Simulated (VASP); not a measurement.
Wanted: the native input for a VASP 6.6.1 run.

```
Task                   : single point
Functional             : r2SCAN
Potentials or basis    : VASP PAW PBE potentials, release 64 (Bi_d, Te)
Cutoff                 : 520 eV
k mesh                 : 4 × 4 × 4
Occupations            : gaussian, width 0.1 eV
Spin                   : no spin polarisation
Dipole correction      : no
Further INCAR settings : ALGO = Normal; EDIFF = 1e-06; NBANDS = 18
```

The system is BiTe.

```
Bi Te
1.0
     0.00000    3.59263    3.59263
     3.59263    0.00000    3.59263
     3.59263    3.59263    0.00000
Bi Te
1 1
Cartesian
  0.0000 0.0000 0.0000
  5.3889 5.3889 5.3889
```

The input as run:

POSCAR

```
BiTe
1.0
    0.0000000000      3.5926262617      3.5926262617
    3.5926262617      0.0000000000      3.5926262617
    3.5926262617      3.5926262617      0.0000000000
Bi Te
1 1
Direct
    0.0000000000      0.0000000000      0.0000000000
    0.7500000000      0.7500000000      0.7500000000
```

INCAR.step1

```
PREC = Accurate
ENCUT = 520
ISMEAR = 0
SIGMA = 0.1
LREAL = False
LASPH = True
NELM = 60
NBANDS = 18
GGA = PE
ALGO = Normal
EDIFF = 1E-4
LWAVE = True
LCHARG = False
```

INCAR.step2

```
PREC = Accurate
ENCUT = 520
EDIFF = 1E-6
ISMEAR = 0
SIGMA = 0.1
LREAL = False
LASPH = True
NELM = 60
ALGO = Normal
ISIF = 2
LWAVE = False
LCHARG = True
METAGGA = R2SCAN
LMIXTAU = True
LELF = True
LVHAR = True
NBANDS = 18
ISTART = 1
```

KPOINTS

```
regular mesh
0
Gamma
  4 4 4
```

Potentials or basis: VASP PAW PBE potentials, release 64 (Bi_d, Te).

Command:

```bash
$ cat potpaw_PBE.64/Bi_d/POTCAR potpaw_PBE.64/Te/POTCAR > POTCAR
$ cp INCAR.step1 INCAR
$ mpirun -np 1 vasp_std > vasp.out
$ cp INCAR.step2 INCAR
$ mpirun -np 1 vasp_std > vasp.out
```

Results of the run:

The pressure is 0.3 GPa and the band gap on the k mesh is zero (an odd number of electrons rules out a gap without spin polarisation).

Caveat: the k points lie up to 0.38 Å⁻¹ apart, too coarse for converged energies and pressures of a metal; the PAW data sets were made with another functional, which shifts forces and pressure a little; spin-orbit coupling is left out, which moves the levels of the heavy elements; an odd number of electrons without spin polarisation forces a metal; a magnetic or distorted state may lie lower.

Wall time 47 s on 1 thread of AMD EPYC 9R45 (Zen 5), on a shared host, peak memory 0.22 GiB.
